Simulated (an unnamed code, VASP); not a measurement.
**Two plane-wave programs on ZnSe**

```xyz
2
Lattice="3.3377 0.0000 0.0000 0.0000 3.3377 0.0000 0.0000 0.0000 3.3377" Properties=species:S:1:pos:R:3 pbc="T T T"
Zn    1.6688    1.6688    1.6688
Se    0.0000    0.0000    0.0000
```

Alike in both runs: functional PBE; k mesh 5 × 5 × 5; no spin polarisation.

The unnamed code relaxed the structure, and its values are those at the end. VASP's run is a single point on that final structure, the one shown.

|  | VASP | unnamed code |
| --- | --- | --- |
| version | VASP 6.6.1 | unnamed code |
| potentials or method | VASP PAW PBE potentials, release 64 (Zn, Se), cutoff 500 eV | PAW plane waves |
| occupations | fermi-dirac, width 0.1 eV | fermi-dirac |
| valence electrons in the cell | 18 | 28 |

The unnamed code gave:

```
gap on the k mesh at the Fermi level (eV) : none
pressure (GPa)                            : 0.0
```

Problem. Estimate VASP's values.

Solution. gap on the k mesh at the Fermi level (eV): none; pressure (GPa): 0.1.

A gap of «none» marks a metal or a gap that the smearing closes. VASP's potentials hold 18 valence electrons a cell and the unnamed code's 28, so a difference there can come from the potentials and not from the codes.

The k mesh is coarse, so the values compare programs but aren't converged.

Cost of the runs:

- unnamed code: 2.6 s of wall time on 1 thread of an Intel Xeon 6975P-C (Granite Rapids), started by `dft run input.yaml --threads 1 --pin off --max-ram 2560MiB --backend cpu --events-out ev --progress --plain --runs-dir out`.

Each time is that of a single run on a shared host, so it is rough. The unnamed code's time covers its whole relaxation, of 6 steps. The unnamed code was a development build. These times show the scale of the cost.
